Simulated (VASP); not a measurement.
A run of VASP 6.6.1:

The input INCAR:

```
SYSTEM = Ca2YAlC6N6
PREC = Accurate ; ENCUT = 520
EDIFF = 1E-6 ; ISMEAR = 0
SIGMA = 0.1 ; LREAL = Auto
LASPH = .TRUE. ; NELM = 60
ALGO = Normal ; ISIF = 2
LWAVE = .FALSE. ; LCHARG = .TRUE.
GGA = PE ; LELF = .TRUE.
LVHAR = .TRUE. ; NBANDS = 58
```

The input KPOINTS:

```
Automatic mesh
0
G
  4 4 4
  0 0 0
```

POSCAR

```
Ca2YAlC6N6
1.0
    0.0000000000      5.2385000000      5.2385000000
    5.2385000000      0.0000000000      5.2385000000
    5.2385000000      5.2385000000      0.0000000000
Ca Y Al C N
2 1 1 6 6
Direct
    0.2500000000      0.2500000000      0.2500000000
    0.7500000000      0.7500000000      0.7500000000
    0.0000000000      0.0000000000      0.0000000000
    0.5000000000      0.5000000000      0.5000000000
    0.7989882600      0.2010117400      0.2010117400
    0.2010117400      0.7989882600      0.2010117400
    0.2010117400      0.2010117400      0.7989882600
    0.2010117400      0.7989882600      0.7989882600
    0.7989882600      0.2010117400      0.7989882600
    0.7989882600      0.7989882600      0.2010117400
    0.6873150700      0.3126849300      0.3126849300
    0.3126849300      0.6873150700      0.3126849300
    0.3126849300      0.3126849300      0.6873150700
    0.3126849300      0.6873150700      0.6873150700
    0.6873150700      0.3126849300      0.6873150700
    0.6873150700      0.6873150700      0.3126849300
```

Potentials or basis: VASP PAW PBE potentials, release 64 (Ca_sv, Y_sv, Al, C, N).

Launch:

```sh
$ cat potpaw_PBE.64/Ca_sv/POTCAR potpaw_PBE.64/Y_sv/POTCAR potpaw_PBE.64/Al/POTCAR potpaw_PBE.64/C/POTCAR potpaw_PBE.64/N/POTCAR > POTCAR
$ mpirun -np 1 vasp_std > vasp.out
```

Hardware: 1 thread of Intel(R) Xeon(R) Platinum 8488C (Sapphire Rapids) (shared host).

Question: Estimate the wall time of this run.

Answer: Run time: 6.4 min on 1 thread of Intel(R) Xeon(R) Platinum 8488C (Sapphire Rapids), on a shared host, peak memory 0.48 GiB. Counts: scf iterations 19, k points 8.
